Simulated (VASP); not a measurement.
MgCd2Se3:

```
CELL_PARAMETERS angstrom
3.92204 0.00000 0.00000
0.00000 3.92204 0.00000
0.00000 0.00000 8.71245
ATOMIC_POSITIONS crystal
Mg 0.50000 0.50000 0.00000
Cd 0.50000 0.00000 0.73987
Cd 0.00000 0.50000 0.26013
Se 0.50000 0.00000 0.38354
Se 0.00000 0.50000 0.61646
Se 0.00000 0.00000 0.00000
```

The cell was generated, and may not be a known phase.

| Item | Value |
| --- | --- |
| Program | VASP 6.6.1 |
| Task | relaxation of cell and atoms |
| Functional | PBE |
| Potentials or basis | VASP PAW PBE potentials, release 64 (Mg, Cd, Se) |
| Cutoff | 600 eV |
| k mesh | 4 × 4 × 2 |
| Occupations | gaussian, width 0.1 eV |
| Spin | no spin polarisation |

At the start: pressure 0.9 GPa; volume 22.34 Å³/atom.

Task: How do energy, volume and symmetry change on relaxing?

Result: Over 29 steps the energy falls by 328.3 meV/atom and the volume is 27.29 Å³/atom (+22.2 %); space group P-4m2 (No. 115, to 0.1 Å) before and after.

The path:
```
step  energy change (eV)  largest force (eV/Å)  pressure (GPa)  volume (Å³)
   1              0.0000                1.6376            0.89       134.02
   2             -0.4137                1.3243            0.12       136.39
   3             -1.0449                0.7984           -0.53       141.13
   4             -1.5287                0.2729            0.77       150.09
   5             -1.5428                0.2519            1.01       151.41
   6             -1.5491                0.2419            1.20       152.83
   7             -1.4893                0.3064           -3.05       164.44
   8             -1.5739                0.2656           -0.49       156.76
   9             -1.6085                0.2917           -0.54       156.01
  10             -1.7247                0.3685           -0.36       153.70
  11             -1.6798                1.0659            2.61       148.90
  12             -1.7741                0.3548           -0.14       152.58
  13             -1.8206                0.2235            0.80       150.76
  14             -1.8325                0.3233            0.41       152.85
  15             -1.8326                0.3284            0.39       152.94
  16             -1.8626                0.2204           -0.11       155.47
  17             -1.9008                0.2180           -1.38       162.72
  18             -1.9218                0.2193           -1.01       162.44
  19             -1.9482                0.2123           -0.11       161.72
  20             -1.9495                0.2049            0.16       161.50
  21             -1.9549                0.1782            0.16       161.74
  22             -1.9665                0.0846            0.18       162.47
  23             -1.9599                0.1839            0.26       163.93
  24             -1.9692                0.0270            0.19       162.95
  25             -1.9692                0.0252            0.20       163.00
  26             -1.9696                0.0524           -0.11       163.93
  27             -1.9697                0.0439           -0.01       163.64
  28             -1.9697                0.0446           -0.02       163.66
  29             -1.9699                0.0355           -0.02       163.72
```

Final structure:
```
Mg Cd Se
1.0
     3.86365    0.00000    0.00000
     0.00000    3.86365    0.00000
     0.00000    0.00000   10.96751
Mg Cd Se
1 2 3
Direct
  0.50000 0.50000 0.00000
  0.50000 0.00000 0.60142
  0.00000 0.50000 0.39858
  0.50000 0.00000 0.34609
  0.00000 0.50000 0.65391
  0.00000 0.00000 0.00000
```

Caveat: the volume moved by over 15 % at a fixed basis, so the end points are rough.

Run time: a run of the PBE cell relaxation behind this (6 atoms in its input) took 12 min of wall time on one MPI rank of Intel Xeon Platinum 8488C (Sapphire Rapids). The command was `mpirun -np 1 vasp_std > vasp.out`. The host was shared with other jobs, which can slow a run.
